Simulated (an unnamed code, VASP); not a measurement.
**CsTl in VASP and in the unnamed code**

```
CELL_PARAMETERS angstrom
4.52267 0.00000 0.00000
0.00000 4.52267 0.00000
0.00000 0.00000 4.52267
ATOMIC_POSITIONS crystal
Cs 0.50000 0.50000 0.50000
Tl 0.00000 0.00000 0.00000
```

Change from the starting cell: species swapped into the RbAu type (Pm-3m, No. 221).

Alike in both runs: task relaxation of cell and atoms; functional PBE; k mesh 12 × 12 × 12; occupations gaussian, width 0.1 eV; no spin polarisation.

|  | VASP | unnamed code |
| --- | --- | --- |
| version | VASP 6.6.1 | unnamed code |
| potentials or method | VASP PAW PBE potentials, release 64 (Cs_sv, Tl_d) | scalar-relativistic, plane waves, PAW |
| plane-wave cutoff (eV) | 600 | 420 |
| valence electrons in the cell | 22 | 22 |

|  | VASP | unnamed code | unnamed code less VASP |
| --- | --- | --- | --- |
| gap on the k mesh at the Fermi level, each at its own relaxed structure (eV) | none | none | - |
| relaxed volume (Å³/atom) | 50.80 | 50.71 | -0.088 |
| relaxed length of the cell vector where the two differ most in proportion (Å) | 4.666 | 4.664 | -0.0027 |

A gap of «none» marks a metal or a gap that the smearing closes.

Spin-orbit coupling is off throughout.

Time and hardware:

|  | VASP | unnamed code |
| --- | --- | --- |
| wall time | not given | 43 s |
| run on | 1 core | 1 thread |
| processor | Intel Xeon Platinum 8488C (Sapphire Rapids) | Intel Xeon Platinum 8259CL (Skylake/Cascade Lake) |
| launch command | `mpirun -np 1 vasp_std > vasp.out` | `dft run input.yaml --threads 1 --pin off --max-ram 2048MiB --backend cpu --events-out ev --progress --plain --runs-dir out` |

Each time is that of a single run on a host shared with other jobs, which can slow it. The unnamed code's time covers its whole relaxation, of 5 steps. The unnamed code was a development build.
